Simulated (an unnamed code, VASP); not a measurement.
## One calculation of YMn3, two programs

```
CELL_PARAMETERS angstrom
4.10086 0.00000 0.00000
0.00000 4.10086 0.00000
0.00000 0.00000 4.10086
ATOMIC_POSITIONS crystal
Mn 0.00000 0.50000 0.50000
Mn 0.50000 0.00000 0.50000
Mn 0.50000 0.50000 0.00000
Y 0.00000 0.00000 0.00000
```

Alike in both runs: task single point; functional PBE; k mesh 10 × 10 × 10; occupations gaussian, width 0.1 eV; collinear spin.

|  | VASP | unnamed code |
| --- | --- | --- |
| version | VASP 6.6.1 | unnamed code |
| potentials or method | VASP PAW PBE potentials, release 64 (Mn_pv, Y_sv) | scalar-relativistic, plane waves, PAW |
| plane-wave cutoff (eV) | 520 | 420 |
| valence electrons in the cell | 50 | 56 |

```tsv
	VASP	unnamed code	unnamed code less VASP
gap on the k mesh at the Fermi level (eV)	none	none	-
pressure (GPa)	-0.1	0.0	+0.08
net moment per atom (μB)	2.42	2.42	0.000
size of the moment on the site where the two differ most (μB)	0.24	0.17	-0.072
```

Site moments also hang on the region over which each program counts them. A gap of «none» marks a metal or a gap that the smearing closes. VASP's potentials hold 50 valence electrons a cell and the unnamed code's 56, so a difference there can come from the potentials and not from the codes.

How long it took:

|  | VASP | unnamed code |
| --- | --- | --- |
| wall time | not given | 23 s |
| run on | 1 core | 1 thread |
| processor | Intel Xeon 6975P-C (Granite Rapids) | Arm Neoverse V2 |
| launch command | `mpirun -np 1 vasp_std > vasp.out` | `dft run input.yaml --threads 1 --pin off --max-ram 2560MiB --backend cpu --events-out ev --progress --plain --runs-dir out` |

Each time is that of a single run on a shared host, so it is rough. A run may also have computed things that aren't shown. The unnamed code was a development build. These times show the scale of the cost.
